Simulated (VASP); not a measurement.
# NaAl2 in VASP: further runs

Runs on NaAl2. Level: PBE. Tasks: relaxation of cell and atoms, single point.

All numbers are computed with VASP 6.6.1; they aren't measurements. Logs are shortened: lines on timing, memory, paths and dates and some standing lists are left out, and cuts for length are marked.

**1. The cell of the first run**

Symmetry: P6/mmm, No. 191, hexagonal system. Conventional cell: a = 4.535 Å, b = 4.535 Å, c = 2.883 Å, α = 90.00°, β = 90.00°, γ = 120.00°. Na (site symmetry 6/mmm) has 2 Na at 2.88 Å and 12 Al at 2.99 Å within 3.8 Å. Within 3.5 Å of Al (site symmetry -6m2) lie 5 Al at 2.62 to 2.88 Å and 6 Na at 2.99 Å.

**2. Relaxation of cell and atoms, PBE**

INCAR reads:

```
  PREC = Accurate
  ENCUT = 500
  EDIFF = 1E-7
  ISMEAR = 0
  SIGMA = 0.1
  LREAL = False
  LASPH = True
  NELM = 120
  ALGO = Normal
  ISIF = 3
  LWAVE = False
  LCHARG = False
  GGA = PE
  IBRION = 2
  NSW = 90
  EDIFFG = -0.04
  GGA_COMPAT = False
  NELMIN = 4
```

KPOINTS reads:

```
Automatic mesh
0
Gamma
  6 6 6
```

POSCAR reads:

```
NaAl2
1.0
    4.5350555726      0.0000000000      0.0000000000
   -2.2675277863      3.9274733336      0.0000000000
    0.0000000000      0.0000000000      2.8828919733
Na Al
1 2
Direct
    0.0000000000      0.0000000000      0.0000000000
    0.3333333333      0.6666666667      0.5000000000
    0.6666666667      0.3333333333      0.5000000000
```

Potentials or basis: VASP PAW PBE potentials, release 64 (Na_pv, Al).

Run with:

```bash
$ cat potpaw_PBE.64/Na_pv/POTCAR potpaw_PBE.64/Al/POTCAR > POTCAR
$ mpirun -np 1 vasp_std > vasp.out
```

OUTCAR:

```text
PREC = Accurate
   ENCUT = 500
   EDIFF = 1E-7
   ISMEAR = 0
   LREAL = False
   LASPH = True
   NELM = 120
   ISIF = 3
   GGA = PE
   IBRION = 2
   NSW = 90
   EDIFFG = -0.04
   NELMIN = 4

 ion  position               nearest neighbor table
   1  0.000  0.000  0.000-   2 2.99   3 2.99   2 2.99   3 2.99   3 2.99   3 2.99   2 2.99   2 2.99
                             3 2.99   3 2.99   2 2.99   2 2.99
   2  0.333  0.667  0.500-   3 2.62   3 2.62   3 2.62   1 2.99   1 2.99   1 2.99   1 2.99   1 2.99
                             1 2.99
   3  0.667  0.333  0.500-   2 2.62   2 2.62   2 2.62   1 2.99   1 2.99   1 2.99   1 2.99   1 2.99
                             1 2.99

  LATTYP: Found a hexagonal cell.
 ALAT       =     4.5350555726
 C/A-ratio  =     0.6356905505

  Lattice vectors:

 A1 = (   4.5350555726,   0.0000000000,   0.0000000000)
 A2 = (  -2.2675277863,   3.9274733336,   0.0000000000)
 A3 = (   0.0000000000,   0.0000000000,   2.8828919733)

Analysis of symmetry for initial positions (statically):
=====================================================================
 Subroutine PRICEL returns:
 Original cell was already a primitive cell.

 Routine SETGRP: Setting up the symmetry group for a
 hexagonal supercell.

 Subroutine GETGRP returns: Found 24 space group operations
 (whereof 24 operations were pure point group operations)
 out of a pool of 24 trial point group operations.

The static configuration has the point symmetry D_6h.

Analysis of symmetry for dynamics (positions and initial velocities):
=====================================================================
 Subroutine PRICEL returns:
 Original cell was already a primitive cell.

 Routine SETGRP: Setting up the symmetry group for a
 hexagonal supercell.

 Subroutine GETGRP returns: Found 24 space group operations
 (whereof 24 operations were pure point group operations)
 out of a pool of 24 trial point group operations.

The dynamic configuration has the point symmetry D_6h.

 Subroutine INISYM returns: Found 24 space group operations
 (whereof 24 operations are pure point group operations),
 and found     1 'primitive' translations

----------------------------------------------------------------------------------------

                                     Primitive cell

  volume of cell :      51.3481

  direct lattice vectors                    reciprocal lattice vectors
     4.535055573  0.000000000  0.000000000     0.220504464  0.127308312  0.000000000
    -2.267527786  3.927473334  0.000000000     0.000000000  0.254616624  0.000000000
     0.000000000  0.000000000  2.882891973     0.000000000  0.000000000  0.346873906

  length of vectors
     4.535055573  4.535055573  2.882891973     0.254616624  0.254616624  0.346873906

  position of ions in fractional coordinates (direct lattice)
     0.000000000  0.000000000  0.000000000
     0.333333333  0.666666667  0.500000000
     0.666666667  0.333333333  0.500000000

  ion indices of the primitive-cell ions
   primitive index   ion index
                 1           1
                 2           2
                 3           3

----------------------------------------------------------------------------------------

 KPOINTS: Automatic mesh

Automatic generation of k-mesh.
 Grid dimensions read from file:
 generate k-points for:    6    6    6

 Generating k-lattice:

  Cartesian coordinates                     Fractional coordinates (reciprocal lattice)
     0.036750744  0.021218052  0.000000000     0.166666667  0.000000000  0.000000000
     0.000000000  0.042436104  0.000000000     0.000000000  0.166666667  0.000000000
     0.000000000  0.000000000  0.057812318     0.000000000  0.000000000  0.166666667

  Length of vectors
     0.042436104  0.042436104  0.057812318

  Shift w.r.t. Gamma in fractional coordinates (k-lattice)
     0.000000000  0.000000000  0.000000000

 Subroutine IBZKPT returns following result:
 ===========================================

 Found     28 irreducible k-points:

 Following reciprocal coordinates:
            Coordinates               Weight
  0.000000  0.000000  0.000000      1.000000
  0.166667  0.000000  0.000000      6.000000
  0.333333 -0.000000  0.000000      6.000000
  0.500000 -0.000000  0.000000      3.000000
  0.166667  0.166667  0.000000      6.000000
  0.333333  0.166667  0.000000     12.000000
[... 16 lines left out ...]
  0.166667  0.000000  0.500000      6.000000
  0.333333 -0.000000  0.500000      6.000000
 [... further k-points ...]
   k-points           NKPTS =     28   k-points in BZ     NKDIM =     28   number of bands    NBANDS=     10
   number of dos      NEDOS =    301   number of ions     NIONS =      3
   total plane-waves  NPLWV =  31104
   dimension x,y,z NGX =    36 NGY =   36 NGZ =   24
   dimension x,y,z NGXF=    72 NGYF=   72 NGZF=   48
   ions per type =               1   2
   NGX,Y,Z   is equivalent  to a cutoff of  13.20, 13.20, 13.84 a.u.
   NGXF,Y,Z  is equivalent  to a cutoff of  26.39, 26.39, 27.68 a.u.
 SYSTEM =  unknown system
   PREC   = accura    normal or accurate (medium, high low for compatibility)
   ISTART =      0    job   : 0-new  1-cont  2-samecut
   ICHARG =      2    charge: 1-file 2-atom 10-const
   ISPIN  =      1    spin polarized calculation?
   LNONCOLLINEAR =      F non collinear calculations
   LSORBIT =      F    spin-orbit coupling
   LASPH  =      T    aspherical Exc in radial PAW
   ENCUT  =  500.0 eV  36.75 Ry    6.06 a.u.   8.27  8.27  5.26*2*pi/ulx,y,z
   NELM   =    120;   NELMIN=  4; NELMDL= -5     # of ELM steps
   EDIFF  = 0.1E-06   stopping-criterion for ELM
   LREAL  =      F    real-space projection
   EDIFFG = -.4E-01   stopping-criterion for IOM
   NSW    =     90    number of steps for IOM
   IBRION =      2    ionic relax: 0-MD 1-quasi-New 2-CG
   NFREE  =      1    steps in history (QN), initial steepest desc. (CG)
   ISIF   =      3    stress and relaxation
   ISYM   =      2    0-nonsym 1-usesym 2-fastsym
   POTIM  = 0.5000    time-step for ionic-motion
   TEBEG  =    0.0;   TEEND  =   0.0 temperature during run
   PSTRESS=    0.0 pullay stress
   NELECT =      13.0000    total number of electrons
   NUPDOWN=      -1.0000    fix difference up-down
   EMIN   =  10.00;   EMAX   =-10.00  energy-range for DOS
   EFERMI =   0.00;   METHOD = LEGACY
   ISMEAR =     0;   SIGMA  =   0.10  broadening in eV -4-tet -1-fermi 0-gaus
   EFERMI_NEDOS =   21; number of points for ismear=-14 and -15
   IALGO  =     38    algorithm
   IMIX   =      4    mixing-type and parameters
     AMIX     =   0.40;   BMIX     =  1.00
     AMIX_MAG =   1.60;   BMIX_MAG =  1.00
  volume/ion in A,a.u.               =      17.12       115.50
  Fermi-wavevector in a.u.,A,eV,Ry     =   1.035654  1.957102 14.593316  1.072578
  Thomas-Fermi vector in A             =   2.170007
   LORBIT       =      0    0 simple, 1 ext, 2 COOP (PROOUT), +10 PAW based schemes
   GGA     = PE    functional components
   LHFCALC =     F    Hartree Fock is set to
   AEXX    =    0.0000 exact exchange contribution
   IVDW    =     0    specifies the selected vdW correction
   LEPSILON=     F    determine dielectric tensor
   LRPA    =     F    only Hartree local field effects (RPA)
 conjugate gradient relaxation of ions
 non-spin polarized calculation
 Gauss-broadening in eV      SIGMA  =   0.10
  energy-cutoff  :      500.00
  volume of cell :       51.35
 maximum number of plane-waves:      1337
 NGX is ok and might be reduce to    36
   NGX = 17   NGY = 17   NGZ = 11

--------------------------------------- Ionic step        1  -------------------------------------------

 number of electron      13.0000000 magnetization

 Free energy of the ion-electron system (eV)
  ---------------------------------------------------
  ext. energy  EPLUGINS =         0.00000000
  ---------------------------------------------------
  free energy    TOTEN  =        -8.01407054 eV

  energy without entropy =       -8.00239910  energy(sigma->0) =       -8.00823482

------------------------ aborting loop because EDIFF is reached ----------------------------------------

  FORCE on cell =-STRESS in cart. coord.  units (eV):
  Direction    XX          YY          ZZ          XY          YZ          ZX
  --------------------------------------------------------------------------------------
  -------------------------------------------------------------------------------------
  Total        3.4699464      3.4699464      4.3757780      0.0000000      0.0000000      0.0000000
  in kB      108.2702453    108.2702453    136.5342574      0.0000000      0.0000000      0.0000000
  external PRESSURE =     117.6915827 kB  Pullay stress =       0.0000000 kB
[... 244 lines left out ...]
  energy  without entropy=       -8.4236908355  energy(sigma->0) =       -8.42739559

--------------------------------------- Ionic step        8  -------------------------------------------

 number of electron      13.0000014 magnetization

 Free energy of the ion-electron system (eV)
  ---------------------------------------------------
  ext. energy  EPLUGINS =         0.00000000
  ---------------------------------------------------
  free energy    TOTEN  =        -8.43188113 eV

  energy without entropy =       -8.42457060  energy(sigma->0) =       -8.42822586

 E-fermi :   4.1191     XC(G=0):  -8.8670

 val. band max:        4.0939390895   @ k =   0.1667   0.0000   0.3333
 cond. band min:       4.1192746031   @ k =   0.3333  -0.0000   0.5000
 fundamental gap:      0.0253355136
 Fermi energy:         4.1190665814

 k-point     1 :       0.0000    0.0000    0.0000
  band No.  band energies     occupation
      1     -19.9067      2.00000
      2     -19.9067      2.00000
      3     -19.8994      2.00000
      4      -4.0621      2.00000
      5       3.5018      2.00000
      6       3.5018      2.00000
      7       4.1589      0.57279
      8       5.7876      0.00000
      9       5.7876      0.00000
     10       8.2918      0.00000
[... 287 lines left out ...]
 k-point    24 :       0.3333   -0.0000    0.5000
  band No.  band energies     occupation
      1     -19.9573      2.00000
      2     -19.9019      2.00000
      3     -19.9000      2.00000
      4      -1.0127      2.00000
      5       1.4416      2.00000
      6       1.9112      2.00000
      7       4.1193      0.99765
      8       4.2746      0.02788
      9       6.3807      0.00000
     10       7.8643      0.00000

 [... further k-points ...]

------------------------ aborting loop because EDIFF is reached ----------------------------------------

  FORCE on cell =-STRESS in cart. coord.  units (eV):
  Direction    XX          YY          ZZ          XY          YZ          ZX
  --------------------------------------------------------------------------------------
  -------------------------------------------------------------------------------------
  Total       -0.0520613     -0.0520613     -0.0076228      0.0000000      0.0000000      0.0000000
  in kB       -1.3044341     -1.3044341     -0.1909943      0.0000000      0.0000000      0.0000000
  external PRESSURE =      -0.9332875 kB  Pullay stress =       0.0000000 kB
[... 18 lines left out ...]
  FREE ENERGIE OF THE ION-ELECTRON SYSTEM (eV)
  ---------------------------------------------------
  free  energy   TOTEN  =        -8.4318811288 eV

  energy  without entropy=       -8.4245706007  energy(sigma->0) =       -8.42822586

 reached required accuracy - stopping structural energy minimisation
```

Wall time 72 s (1 thread of Intel Xeon 8481C, shared host); peak memory 0.17 GiB.

Results:

```
Free energy                           : -8.4319 eV
Relaxed volume                        : 21.31 Å³/atom
Relaxed cell                          : a = 4.680 Å, b = 4.680 Å, c = 3.371 Å, α = 90.00°, β = 90.00°, γ = 120.00°
Space group after relaxing (to 0.1 Å) : P6/mmm (No. 191)
Energy gained by relaxing             : 139.3 meV/atom
Ionic steps                           : 8
Pressure after relaxing               : -0.1 GPa
Band gap on the k mesh                : zero (an odd number of electrons rules out a gap without spin polarisation)
```

The path:
| step | energy change (eV) | largest force (eV/Å) | pressure (GPa) | volume (Å³) |
| --- | --- | --- | --- | --- |
| 1 | 0.0000 | 0.0000 | 11.77 | 51.35 |
| 2 | -0.3386 | 0.0000 | 0.44 | 61.27 |
| 3 | -0.3406 | 0.0000 | -0.30 | 62.39 |
| 4 | -0.3751 | 0.0000 | -0.17 | 62.64 |
| 5 | -0.4167 | 0.0000 | 0.50 | 63.18 |
| 6 | -0.4170 | 0.0000 | 0.43 | 63.15 |
| 7 | -0.4170 | 0.0000 | 0.40 | 63.14 |
| 8 | -0.4178 | 0.0000 | -0.09 | 63.94 |

Final structure:
```cif
data_structure
_symmetry_space_group_name_H-M 'P 1'
_symmetry_Int_Tables_number 1
_cell_length_a 4.6798
_cell_length_b 4.6798
_cell_length_c 3.3714
_cell_angle_alpha 90.000
_cell_angle_beta 90.000
_cell_angle_gamma 120.000
_cell_volume 63.94
loop_
_atom_site_label
_atom_site_type_symbol
_atom_site_fract_x
_atom_site_fract_y
_atom_site_fract_z
_atom_site_occupancy
Na1 Na 0.00000 0.00000 0.00000 1
Al1 Al 0.33333 0.66667 0.50000 1
Al2 Al 0.66667 0.33333 0.50000 1
```

Caveat: the k points lie up to 0.31 Å⁻¹ apart in the final cell, too coarse for converged energies and pressures of a metal; the volume moved by over 15 % at a fixed basis, so the end points are rough.

(Continued in part 2 of 2.)

The gap in the log of VASP goes by the Fermi energy; the results here count the filled bands.